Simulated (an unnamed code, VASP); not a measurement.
## One calculation of BN, two programs

```
CELL_PARAMETERS angstrom
0.00000 3.05417 2.05997
1.42281 0.00000 2.05997
1.42281 3.05417 0.00000
ATOMIC_POSITIONS crystal
B 0.00503 0.00503 0.99497
N 0.66167 0.66167 0.33833
```

Change from the starting cell: strain +e along x and -e along y +0.1100, strain +e along z and -e/2 along x and y -0.0500.

Alike in both runs: functional PBE; dispersion D3(BJ); k mesh 12 × 12 × 12; occupations gaussian, width 0.05 eV; no spin polarisation.

The unnamed code relaxed the structure, and its values are those at the end. VASP's run is a single point on that final structure, the one shown.

|  | VASP | unnamed code |
| --- | --- | --- |
| version | VASP 6.6.1 | unnamed code |
| potentials or method | VASP PAW PBE potentials, release 64 (B, N) | scalar-relativistic, plane waves, PAW |
| plane-wave cutoff (eV) | 600 | 520 |
| valence electrons in the cell | 8 | 8 |

```tsv
	VASP	unnamed code	unnamed code less VASP
gap on the k mesh at the Fermi level (eV)	3.07	3.07	+0.004
least direct gap on the mesh (eV)	4.21	4.21	-0.001
pressure (GPa)	-20.9	-20.9	+0.01
rms of the force components (eV/Å)	0.016	0.004	-0.0126
```

The unnamed code's warnings: stress scf threshold loose.

How long it took:

|  | unnamed code | VASP |
| --- | --- | --- |
| wall time | 13 s | not given |
| run on | 1 thread | 1 core |
| processor | AMD EPYC 9R45 (Zen 5) | Intel Xeon 8259CL |
| launch command | `dft run input.yaml --threads 1 --pin off --max-ram 2048MiB --backend cpu --events-out ev --progress --plain --runs-dir out` | `mpirun -np 1 vasp_std > vasp.out` |

Each time is that of a single run on a host shared with other jobs, which can slow it. The unnamed code's time covers its whole relaxation, of 4 steps. The unnamed code was a development build.
